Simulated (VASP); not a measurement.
Wanted: the native input for a VASP 6.6.1 run.

* Task: single point
* Functional: PBE
* Potentials or basis: VASP PAW PBE potentials, release 64 (Ti_sv, Te)
* Cutoff: 500 eV
* k mesh: 7 × 7 × 7
* Occupations: fermi-dirac, width 0.05 eV
* Spin: no spin polarisation
* Dipole correction: no
* Further INCAR settings: ALGO = Normal; EDIFF = 1e-06; NBANDS = 16

The structure of TiTe lies in POSCAR:

```
TiTe
1.0
    3.6551407951      0.0000000000      0.0000000000
    0.0000000000      3.6551407951      0.0000000000
    0.0000000000      0.0000000000      3.6551407951
Ti Te
1 1
Direct
    0.0000000000      0.0000000000      0.0000000000
    0.5000000000      0.5000000000      0.5000000000
```

The input as run:

INCAR

```
SYSTEM = TiTe
PREC = Accurate ; ENCUT = 500
EDIFF = 1E-6 ; ISMEAR = -1
SIGMA = 0.05 ; LREAL = .False.
LASPH = .True. ; NELM = 120
ALGO = Normal ; ISIF = 2
LWAVE = .False. ; LCHARG = .True.
GGA = PE ; LELF = .True.
LVHAR = .True. ; NBANDS = 16
GGA_COMPAT = .False.
```

KPOINTS

```
regular mesh
0
Gamma
  7 7 7
  0 0 0
```

Potentials or basis: VASP PAW PBE potentials, release 64 (Ti_sv, Te).

Command:

```bash
$ cat potpaw_PBE.64/Ti_sv/POTCAR potpaw_PBE.64/Te/POTCAR > POTCAR
$ mpirun -np 1 vasp_std > vasp.out
```

Results of the run:

```json
{
  "Pressure": "-11.8 GPa",
  "Band gap on the k mesh": "zero (bands 9 and 10 overlap by 1.72 eV)"
}
```

Caveat: the cell stands under tension; spin-orbit coupling is left out, which moves the levels of the heavy elements.

Run time: 21 s on 1 thread of Intel(R) Xeon(R) Platinum 8259CL CPU @ 2.50GHz (Skylake/Cascade Lake) (shared host), peak memory 0.16 GiB.
